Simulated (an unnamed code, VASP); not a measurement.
**BeTe: VASP beside the unnamed code**

File INCAR:

```
SYSTEM = BeTe
  PREC = Accurate
  ENCUT = 600
  EDIFF = 1E-6
  ISMEAR = 0
  SIGMA = 0.02
  LREAL = .False.
  LASPH = .True.
  NELM = 120
  ALGO = Normal
  ISIF = 2
  LWAVE = .False.
  LCHARG = .False.
  GGA = PS
  NBANDS = 11
  GGA_COMPAT = .False.
```

File KPOINTS:

```
Automatic mesh
0
Gamma
  8 8 8
  0 0 0
```

The input POSCAR:

```
BeTe
1.0
   -0.0554000000      2.8052344000      2.8052344000
    2.7498344000      0.0000000000      2.7498344000
    2.7498344000      2.7498344000      0.0000000000
Be Te
1 1
Direct
   -0.0093793365      0.0031264455      0.0031264455
    0.7593793365      0.7468735545      0.7468735545
```

Input for the unnamed code:

```yaml
crystal:
  lattice:
    - [-0.0554, 2.8052344, 2.8052344]
    - [2.7498344, 0.0, 2.7498344]
    - [2.7498344, 2.7498344, 0.0]
  atoms:
    - { symbol: Be, position: [-0.0093793365, 0.0031264455, 0.0031264455] }
    - { symbol: Te, position: [0.7593793365, 0.7468735545, 0.7468735545] }
basis:
  ecutwfc: 420
kpoints:
  mp_grid: { grid: [8, 8, 8] }
hamiltonian:
  xc: pbesol
scf:
  occupations: { method: gaussian, width: 0.02 }
output:
  forces: true
  stress: true
  eigenvalues: true
  populations: true
```

Alike in both runs: task single point; functional PBEsol; k mesh 8 × 8 × 8; occupations gaussian, width 0.02 eV; no spin polarisation.

```csv
,VASP,unnamed code
version,VASP 6.6.1,unnamed code
potentials or method,"VASP PAW PBE potentials, release 64 (Be, Te), cutoff 600 eV","scalar-relativistic, plane waves, PAW"
valence electrons in the cell,8,18
```

```tsv
	VASP	unnamed code	unnamed code less VASP
gap on the k mesh at the Fermi level (eV)	1.64	1.66	+0.019
least direct gap on the mesh (eV)	3.00	3.02	+0.018
pressure (GPa)	2.4	2.1	-0.29
traceless stress, the component that is largest in VASP (GPa)	1.90	1.86	-0.042
rms of the force components (eV/Å)	0.311	0.304	-0.0071
```

VASP's potentials were made for PBE, not for PBEsol. Atom by atom the forces differ by 0.007 eV/Å (rms over components). VASP's potentials hold 8 valence electrons a cell and the unnamed code's 18, so a difference there can come from the potentials and not from the codes.

Neither program's run includes spin-orbit coupling.

Time and hardware:

- unnamed code: 8.5 s of wall time on 1 thread (processor not recorded), started by `dft run input.yaml --threads 1 --pin off --max-ram 1331MiB --backend cpu --events-out ev --progress --plain --runs-dir out`.

Each run was timed once on a host shared with other jobs, which can slow it. A time includes anything else that the run computed. The unnamed code was a development build.
